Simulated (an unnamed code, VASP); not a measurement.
## One calculation of Mo, two programs

```xyz
4
Lattice="-1.5710 1.5710 -1.5710 -1.5710 -1.5710 1.5710 0.0000 6.4608 6.4608" Properties=species:S:1:pos:R:3 pbc="T T T"
Mo    0.0000    5.4985    5.4985
Mo   -1.5710    0.7855    0.7855
Mo    0.0000    2.3565    2.3565
Mo   -1.5710    3.9275    3.9275
```

Alike in both runs: task single point; functional PBEsol; k mesh 18 × 18 × 6; occupations gaussian, width 0.15 eV; no spin polarisation.

```csv
,VASP,unnamed code
version,VASP 6.6.1,unnamed code
potentials or method,"VASP PAW PBE potentials, release 64 (Mo_sv)","scalar-relativistic, plane waves, PAW"
plane-wave cutoff (eV),520,420
valence electrons in the cell,56,56
```

|  | VASP | unnamed code | unnamed code less VASP |
| --- | --- | --- | --- |
| gap on the k mesh at the Fermi level (eV) | none | none | - |
| pressure (GPa) | -8.4 | -8.9 | -0.47 |
| traceless stress, the component that is largest in VASP (GPa) | -2.48 | -2.47 | +0.015 |
| rms of the force components (eV/Å) | 0.444 | 0.440 | -0.0042 |

VASP's potentials were made for PBE, not for PBEsol. Atom by atom the forces differ by 0.004 eV/Å (rms over components). A gap of «none» marks a metal or a gap that the smearing closes. With one functional, cell and mesh, what is left measures potentials, basis and numerics.

Run times:

|  | VASP | unnamed code |
| --- | --- | --- |
| wall time | not given | 21 s |
| run on | 1 core | 2 threads |
| processor | AMD EPYC 7R43 (Zen 3) | Intel Xeon Platinum 8259CL (Skylake/Cascade Lake) |
| launch command | `mpirun -np 1 vasp_std > vasp.out` | `dft run input.yaml --threads 2 --pin off --max-ram 5120MiB --backend cpu --events-out ev --progress --plain --runs-dir out` |

Each run was timed once on a host shared with other jobs, which can slow it. A time includes anything else that the run computed. The unnamed code was a development build. These times show the scale of the cost.
